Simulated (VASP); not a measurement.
Write the native input for VASP 6.6.1 that does the following.

```
Task                   : single point
Functional             : PBE
Potentials or basis    : VASP PAW PBE potentials, release 64 (In_d, Si, S)
Cutoff                 : 500 eV
k mesh                 : 2 × 2 × 2
Occupations            : gaussian, width 0.15 eV
Spin                   : no spin polarisation
Dipole correction      : no
Further INCAR settings : ALGO = Normal; EDIFF = 1e-06; NBANDS = 40
```

The structure of In2SiS5 lies in POSCAR:

```
In2SiS5
1.0
    6.6641527310      0.0000000000      0.0000000000
    0.0000000000      6.6641527310      0.0000000000
    0.0000000000      0.0000000000      4.1122448000
In Si S
2 1 5
Direct
    0.5000000000      0.0000000000      0.0641166441
    0.0000000000      0.5000000000      0.0641166441
    0.5000000000      0.5000000000      0.6445796737
    0.2588308450      0.2588308450      0.7034752939
    0.7411691550      0.7411691550      0.7034752939
    0.7411691550      0.2588308450      0.7034752939
    0.2588308450      0.7411691550      0.7034752939
    0.0000000000      0.0000000000      0.6043648122
```

The cell was generated, and may not be a known phase.

The input as run:

INCAR

```
SYSTEM = In2SiS5
PREC = Accurate ; ENCUT = 500
EDIFF = 1E-6 ; ISMEAR = 0
SIGMA = 0.15 ; LREAL = .FALSE.
LASPH = .TRUE. ; NELM = 120
ALGO = Normal ; ISIF = 2
LWAVE = .FALSE. ; LCHARG = .FALSE.
GGA = PE ; NBANDS = 40
GGA_COMPAT = .FALSE.
```

KPOINTS

```
Automatic mesh
0
G
  2 2 2
  0 0 0
```

Potentials or basis: VASP PAW PBE potentials, release 64 (In_d, Si, S).

The run is started by

```bash
$ cat potpaw_PBE.64/In_d/POTCAR potpaw_PBE.64/Si/POTCAR potpaw_PBE.64/S/POTCAR > POTCAR
$ mpirun -np 1 vasp_std > vasp.out
```

It gave:

```yaml
Pressure: 0.1 GPa
Largest_force: 0.064 eV/Å
Band_gap_on_the_k_mesh: zero (bands 30 and 31 overlap by 0.37 eV)
```

Caveat: the k points lie up to 0.76 Å⁻¹ apart; semilocal functionals underestimate gaps, and a narrow one can read as zero; spin-orbit coupling is left out, which moves the levels of the heavy elements.

Wall time 38 s on 1 thread of Intel Xeon 8481C (shared host), peak memory 0.26 GiB.
